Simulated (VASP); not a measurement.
# Fe (P6_3/mmc) in VASP: further runs

Runs on Fe. Level: PBEsol. Tasks: electric field gradients.

All numbers are computed with VASP 6.6.1; they aren't measurements. Logs are shortened: lines on timing, memory, paths and dates and some standing lists are left out, and cuts for length are marked.

## 1. The cell of the first run

The structure is hexagonal, space group P6_3/mmc (No. 194). The conventional cell has a = 2.466 Å, b = 2.466 Å, c = 3.892 Å, α = 90.00°, β = 90.00°, γ = 120.00°. Fe (site symmetry -6m2) has 12 Fe at 2.41 to 2.47 Å within 3.2 Å.

## 2. Electric field gradients, PBEsol (volume scaled by 1.04)

Contents of INCAR:

```
PREC = Accurate ; ENCUT = 520
EDIFF = 1E-8 ; ISMEAR = -1
SIGMA = 0.08 ; LREAL = F
LASPH = T ; NELM = 60
ALGO = Normal ; ISIF = 2
LWAVE = F ; LCHARG = F
GGA = PS ; LEFG = T
NBANDS = 15
```

Contents of KPOINTS:

```
Automatic mesh
0
Gamma
  17 17 10
```

Contents of POSCAR:

```
Fe
1.0
    2.4661896480      0.0000000000      0.0000000000
   -1.2330948240      2.1357828857      0.0000000000
    0.0000000000      0.0000000000      3.8924920371
Fe
2
Direct
    0.3333333333      0.6666666667      0.2500000000
    0.6666666667      0.3333333333      0.7500000000
```

Potentials or basis: VASP PAW PBE potentials, release 64 (Fe).

Run with:

```sh
$ cat potpaw_PBE.64/Fe/POTCAR > POTCAR
$ mpirun -np 1 vasp_std > vasp.out
```

OUTCAR:

```text
PREC = Accurate
   ENCUT = 520
   EDIFF = 1E-8
   ISMEAR = -1
   LREAL = F
   LASPH = T
   NELM = 60
   ISIF = 2
   GGA = PS

 ion  position               nearest neighbor table
   1  0.333  0.667  0.250-   2 2.41   2 2.41   2 2.41   2 2.41   2 2.41   2 2.41
   2  0.667  0.333  0.750-   1 2.41   1 2.41   1 2.41   1 2.41   1 2.41   1 2.41

  LATTYP: Found a hexagonal cell.
 ALAT       =     2.4661896480
 C/A-ratio  =     1.5783425416

  Lattice vectors:

 A1 = (   2.4661896480,   0.0000000000,   0.0000000000)
 A2 = (  -1.2330948240,   2.1357828857,   0.0000000000)
 A3 = (   0.0000000000,   0.0000000000,   3.8924920371)

Analysis of symmetry for initial positions (statically):
=====================================================================
 Subroutine PRICEL returns:
 Original cell was already a primitive cell.

 Routine SETGRP: Setting up the symmetry group for a
 hexagonal supercell.

 Subroutine GETGRP returns: Found 24 space group operations
 (whereof 12 operations were pure point group operations)
 out of a pool of 24 trial point group operations.

The static configuration has the point symmetry D_3d.
 The point group associated with its full space group is D_6h.

Analysis of symmetry for dynamics (positions and initial velocities):
=====================================================================
 Subroutine PRICEL returns:
 Original cell was already a primitive cell.

 Routine SETGRP: Setting up the symmetry group for a
 hexagonal supercell.

 Subroutine GETGRP returns: Found 24 space group operations
 (whereof 12 operations were pure point group operations)
 out of a pool of 24 trial point group operations.

The dynamic configuration has the point symmetry D_3d.
 The point group associated with its full space group is D_6h.

 Subroutine INISYM returns: Found 24 space group operations
 (whereof 12 operations are pure point group operations),
 and found     1 'primitive' translations

----------------------------------------------------------------------------------------

                                     Primitive cell

  volume of cell :      20.5027

  direct lattice vectors                    reciprocal lattice vectors
     2.466189648  0.000000000  0.000000000     0.405483820  0.234106193  0.000000000
    -1.233094824  2.135782886  0.000000000     0.000000000  0.468212386  0.000000000
     0.000000000  0.000000000  3.892492037     0.000000000  0.000000000  0.256904829

  length of vectors
     2.466189648  2.466189648  3.892492037     0.468212386  0.468212386  0.256904829

  position of ions in fractional coordinates (direct lattice)
     0.333333333  0.666666667  0.250000000
     0.666666667  0.333333333  0.750000000

  ion indices of the primitive-cell ions
   primitive index   ion index
                 1           1
                 2           2

----------------------------------------------------------------------------------------

 KPOINTS: Automatic mesh

Automatic generation of k-mesh.
 Grid dimensions read from file:
 generate k-points for:   17   17   10

 Generating k-lattice:

  Cartesian coordinates                     Fractional coordinates (reciprocal lattice)
     0.023851989  0.013770953  0.000000000     0.058823529  0.000000000  0.000000000
     0.000000000  0.027541905  0.000000000     0.000000000  0.058823529  0.000000000
     0.000000000  0.000000000  0.025690483     0.000000000  0.000000000  0.100000000

  Length of vectors
     0.027541905  0.027541905  0.025690483

  Shift w.r.t. Gamma in fractional coordinates (k-lattice)
     0.000000000  0.000000000  0.000000000

 Subroutine IBZKPT returns following result:
 ===========================================

 Found    198 irreducible k-points:

 Following reciprocal coordinates:
            Coordinates               Weight
  0.000000  0.000000  0.000000      1.000000
  0.058824  0.000000  0.000000      6.000000
  0.117647  0.000000  0.000000      6.000000
  0.176471  0.000000  0.000000      6.000000
  0.235294  0.000000  0.000000      6.000000
  0.294118  0.000000  0.000000      6.000000
[... 16 lines left out ...]
  0.411765  0.117647  0.000000     12.000000
  0.176471  0.176471  0.000000      6.000000
 [... further k-points ...]
   k-points           NKPTS =    198   k-points in BZ     NKDIM =    198   number of bands    NBANDS=     15
   number of dos      NEDOS =    301   number of ions     NIONS =      2
   total plane-waves  NPLWV =   9720
   dimension x,y,z NGX =    18 NGY =   18 NGZ =   30
   dimension x,y,z NGXF=    36 NGYF=   36 NGZF=   60
   ions per type =               2
   NGX,Y,Z   is equivalent  to a cutoff of  12.13, 12.13, 12.81 a.u.
   NGXF,Y,Z  is equivalent  to a cutoff of  24.27, 24.27, 25.63 a.u.
 SYSTEM =  unknown system
   PREC   = accura    normal or accurate (medium, high low for compatibility)
   ISTART =      0    job   : 0-new  1-cont  2-samecut
   ICHARG =      2    charge: 1-file 2-atom 10-const
   ISPIN  =      1    spin polarized calculation?
   LNONCOLLINEAR =      F non collinear calculations
   LSORBIT =      F    spin-orbit coupling
   LASPH  =      T    aspherical Exc in radial PAW
   ENCUT  =  520.0 eV  38.22 Ry    6.18 a.u.   4.59  4.59  7.24*2*pi/ulx,y,z
   NELM   =     60;   NELMIN=  2; NELMDL= -5     # of ELM steps
   EDIFF  = 0.1E-07   stopping-criterion for ELM
   LREAL  =      F    real-space projection
   EDIFFG = 0.1E-06   stopping-criterion for IOM
   NSW    =      0    number of steps for IOM
   IBRION =     -1    ionic relax: 0-MD 1-quasi-New 2-CG
   NFREE  =      0    steps in history (QN), initial steepest desc. (CG)
   ISIF   =      2    stress and relaxation
   ISYM   =      2    0-nonsym 1-usesym 2-fastsym
   POTIM  = 0.5000    time-step for ionic-motion
   TEBEG  =    0.0;   TEEND  =   0.0 temperature during run
   PSTRESS=    0.0 pullay stress
   NELECT =      16.0000    total number of electrons
   NUPDOWN=      -1.0000    fix difference up-down
   EMIN   =  10.00;   EMAX   =-10.00  energy-range for DOS
   EFERMI =   0.00;   METHOD = LEGACY
   ISMEAR =    -1;   SIGMA  =   0.08  broadening in eV -4-tet -1-fermi 0-gaus
   EFERMI_NEDOS =   21; number of points for ismear=-14 and -15
   IALGO  =     38    algorithm
   IMIX   =      4    mixing-type and parameters
     AMIX     =   0.40;   BMIX     =  1.00
     AMIX_MAG =   1.60;   BMIX_MAG =  1.00
  volume/ion in A,a.u.               =      10.25        69.18
  Fermi-wavevector in a.u.,A,eV,Ry     =   1.507224  2.848240 30.908673  2.271723
  Thomas-Fermi vector in A             =   2.617838
   LORBIT       =      0    0 simple, 1 ext, 2 COOP (PROOUT), +10 PAW based schemes
   GGA     = PS    functional components
   LHFCALC =     F    Hartree Fock is set to
   AEXX    =    0.0000 exact exchange contribution
   IVDW    =     0    specifies the selected vdW correction
   LEPSILON=     F    determine dielectric tensor
   LRPA    =     F    only Hartree local field effects (RPA)
 non-spin polarized calculation
  energy-cutoff  :      520.00
  volume of cell :       20.50
 maximum number of plane-waves:       573
   NGX =  9   NGY =  9   NGZ = 15

 number of electron      16.0000003 magnetization

 Free energy of the ion-electron system (eV)
  ---------------------------------------------------
  ext. energy  EPLUGINS =         0.00000000
  ---------------------------------------------------
  free energy    TOTEN  =       -17.85865693 eV

  energy without entropy =      -17.80234159  energy(sigma->0) =      -17.83049926

 E-fermi :   6.6756     XC(G=0): -13.9170

 val. band max:        6.6726407922   @ k =   0.2941   0.0000   0.0000
 cond. band min:       6.6758410485   @ k =   0.2941   0.0000   0.2000
 fundamental gap:      0.0032002563
 Fermi energy:         6.6756396183

 k-point     1 :       0.0000    0.0000    0.0000
  band No.  band energies     occupation
      1      -2.2488      2.00000
      2       1.7540      2.00000
      3       5.0314      2.00000
      4       5.0314      2.00000
      5       5.1680      2.00000
      6       5.4971      2.00000
      7       5.4971      2.00000
      8       5.8293      1.99995
      9       5.8293      1.99995
     10       7.2009      0.00281
     11       7.3856      0.00028
     12       7.3856      0.00028
     13      15.3862      0.00000
     14      28.4955      0.00000
     15      32.1321      0.00000
[... 397 lines left out ...]
 k-point    24 :       0.1765    0.1765    0.0000
  band No.  band energies     occupation
      1       0.7479      2.00000
      2       3.0376      2.00000
      3       3.3675      2.00000
      4       3.5508      2.00000
      5       4.7963      2.00000
      6       5.1820      2.00000
      7       5.5654      2.00000
      8       6.2134      1.99383
      9       6.7840      0.41042
     10       7.3004      0.00081
     11       7.5976      0.00002
     12      13.9483      0.00000
     13      15.8396      0.00000
     14      19.9687      0.00000
     15      20.6833      0.00000

 [... further k-points ...]
[... 5 lines left out ...]
  --------------------------------------------------------------------------------------
  -------------------------------------------------------------------------------------
  Total       -1.6557906     -1.6557906     -1.6275045      0.0000000     -0.0000000      0.0000000
  in kB     -129.3911875   -129.3911875   -127.1807800      0.0000000     -0.0000000      0.0000000
  external PRESSURE =    -128.6543850 kB  Pullay stress =       0.0000000 kB

 VOLUME and BASIS-vectors are now :
 -----------------------------------------------------------------------------
  energy-cutoff  :      520.00
  volume of cell :       20.50
      direct lattice vectors                 reciprocal lattice vectors
     2.466189648  0.000000000  0.000000000     0.405483820  0.234106193  0.000000000
    -1.233094824  2.135782886  0.000000000     0.000000000  0.468212386  0.000000000
     0.000000000  0.000000000  3.892492037     0.000000000  0.000000000  0.256904829

 POSITION                                       TOTAL-FORCE (eV/Angst)
 -----------------------------------------------------------------------------------
     -0.00000      1.42386      0.97312         0.000000     -0.000000      0.000000
      1.23309      0.71193      2.91937        -0.000000      0.000000      0.000000
 -----------------------------------------------------------------------------------
    total drift:                                0.000000     -0.000000     -0.000000

  FREE ENERGIE OF THE ION-ELECTRON SYSTEM (eV)
  ---------------------------------------------------
  free  energy   TOTEN  =       -17.8586569306 eV

  energy  without entropy=      -17.8023415949  energy(sigma->0) =      -17.83049926

 Electric field gradients (V/A^2)
---------------------------------------------------------------------
 ion       V_xx      V_yy      V_zz      V_xy      V_xz      V_yz
---------------------------------------------------------------------
   1       3.791     3.790    -7.581    -0.001     0.000     0.000
   2       3.791     3.790    -7.581    -0.001     0.000     0.000
---------------------------------------------------------------------

 Electric field gradients after diagonalization (V/A^2)
 (convention: |V_zz| > |V_xx| > |V_yy|)
----------------------------------------------------------------------
 ion       V_xx      V_yy      V_zz     asymmetry (V_yy - V_xx)/ V_zz
----------------------------------------------------------------------
   1       3.791     3.790    -7.581       0.000
   2       3.791     3.790    -7.581       0.000
----------------------------------------------------------------------

           NMR quadrupolar parameters

 Cq : quadrupolar parameter    Cq=e*Q*V_zz/h
 eta: asymmetry parameters     (V_yy - V_xx)/ V_zz
 Q  : nuclear electric quadrupole moment in mb (millibarn)
----------------------------------------------------------------------
 ion       Cq(MHz)       eta       Q (mb)
----------------------------------------------------------------------
   1      -0.018       0.000       1.000
   2      -0.018       0.000       1.000
----------------------------------------------------------------------
```

Wall time 43 s (1 thread of Intel Xeon Platinum 8124M at 3.00GHz (Skylake/Cascade Lake), shared host); peak memory 0.17 GiB.

Results:

```
Free energy            : -17.8587 eV
Pressure               : -12.9 GPa
Band gap on the k mesh : zero (band 8 reaches 7.50 eV, above the bottom of band 9 at 5.69 eV)
```

Stress tensor (GPa, compression positive):
```
-12.94   0.00   0.00
  0.00 -12.94   0.00
  0.00   0.00 -12.72
```

Levels at points of the mesh, in eV from the Fermi level:
| k point | band 5 | band 6 | band 7 | band 8 | band 9 | band 10 | band 11 | band 12 |
| --- | --- | --- | --- | --- | --- | --- | --- | --- |
| (0.00, 0.00, 0.00) | -1.51 | -1.18 | -1.18 | -0.85 | -0.85 | 0.53 | 0.71 | 0.71 |
| (0.00, 0.00, 0.50) | -1.76 | -1.76 | -1.76 | -1.76 | 0.32 | 0.32 | 0.32 | 0.32 |

Electric field gradients, principal values (V/Å²):
```csv
atom,least,middle,greatest (by size)
1 Fe,3.790,3.791,-7.581
2 Fe,3.790,3.791,-7.581
```

Caveat: without QUAD_EFG the Cq values of the log hold for a quadrupole moment of 1 mb, not for the nuclei; the PAW data sets were made with another functional, which shifts forces and pressure a little; the run has no spin polarisation. Spin polarisation is off, so any magnetic state and its effect on volume and gap are missing.

(Part 1 of 2 ends here.)
